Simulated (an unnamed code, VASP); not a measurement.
**Two plane-wave programs on TiAu**

Contents of INCAR:

```
PREC = Accurate ; ENCUT = 500
EDIFF = 1E-6 ; ISMEAR = 0
SIGMA = 0.05 ; LREAL = False
LASPH = True ; NELM = 120
ALGO = Normal ; ISIF = 2
LWAVE = False ; LCHARG = False
GGA = CA ; NBANDS = 31
GGA_COMPAT = False
```

Contents of KPOINTS:

```
regular mesh
0
Gamma
  10 14 8
```

The input POSCAR:

```
TiAu
1.0
    4.5857683640      0.0000000000      0.0000000000
    0.0000000000      2.7936627599      0.0000000000
    0.0000000000      0.0000000000      4.9123224688
Ti Au
2 2
Direct
    0.2500000000      0.0000000000      0.8173024467
    0.7500000000      0.0000000000      0.1826975533
    0.2500000000      0.5000000000      0.3218134570
    0.7500000000      0.5000000000      0.6781865430
```

Input for the unnamed code:

```yaml
crystal:
  lattice:
    - [4.585768364, 0.0, 0.0]
    - [0.0, 2.7936627599, 0.0]
    - [0.0, 0.0, 4.9123224688]
  atoms:
    - { symbol: Ti, position: [0.25, 0.0, 0.8173024467] }
    - { symbol: Ti, position: [0.75, 0.0, 0.1826975533] }
    - { symbol: Au, position: [0.25, 0.5, 0.321813457] }
    - { symbol: Au, position: [0.75, 0.5, 0.678186543] }
basis:
  ecutwfc: 420
  ecutrho_ratio: 4
kpoints:
  mp_grid: { grid: [10, 14, 8] }
hamiltonian:
  xc: lda
scf:
  occupations: { method: gaussian, width: 0.05 }
output:
  forces: true
  stress: true
  eigenvalues: true
```

Alike in both runs: task single point; functional LDA; k mesh 10 × 14 × 8; occupations gaussian, width 0.05 eV; no spin polarisation.

|  | VASP | unnamed code |
| --- | --- | --- |
| version | VASP 6.6.1 | unnamed code |
| potentials or method | VASP PAW LDA potentials, release 64 (Ti_sv, Au) | scalar-relativistic, plane waves, PAW |
| plane-wave cutoff (eV) | 500 | 420 |
| valence electrons in the cell | 46 | 62 |

The unnamed code gave:

```
gap on the k mesh at the Fermi level (eV)                     : none
pressure (GPa)                                                : -0.1
traceless stress, the component that is largest in VASP (GPa) : -0.28
rms of the force components (eV/Å)                            : 0.007
```

Question: Which values does VASP return?

Answer: gap on the k mesh at the Fermi level (eV): none; pressure (GPa): 0.3; traceless stress, the component that is largest in VASP (GPa): -0.34; rms of the force components (eV/Å): 0.006.

LDA's correlation is that of Perdew and Zunger in VASP and of Perdew and Wang (1992) in the unnamed code. Atom by atom the forces differ by 0.005 eV/Å (rms over components). A gap of «none» marks a metal or a gap that the smearing closes. VASP's potentials hold 46 valence electrons a cell and the unnamed code's 62, so a difference there can come from the potentials and not from the codes.

Spin-orbit coupling is off throughout.

Run times:

- unnamed code: 24 s of wall time on 2 threads of an Arm Neoverse N1, started by `dft run input.yaml --threads 2 --pin off --max-ram 5120MiB --backend cpu --events-out ev --progress --plain --runs-dir out`.

Each run was timed once on a host shared with other jobs, which can slow it. A run may also have computed things that aren't shown. The unnamed code was a development build.
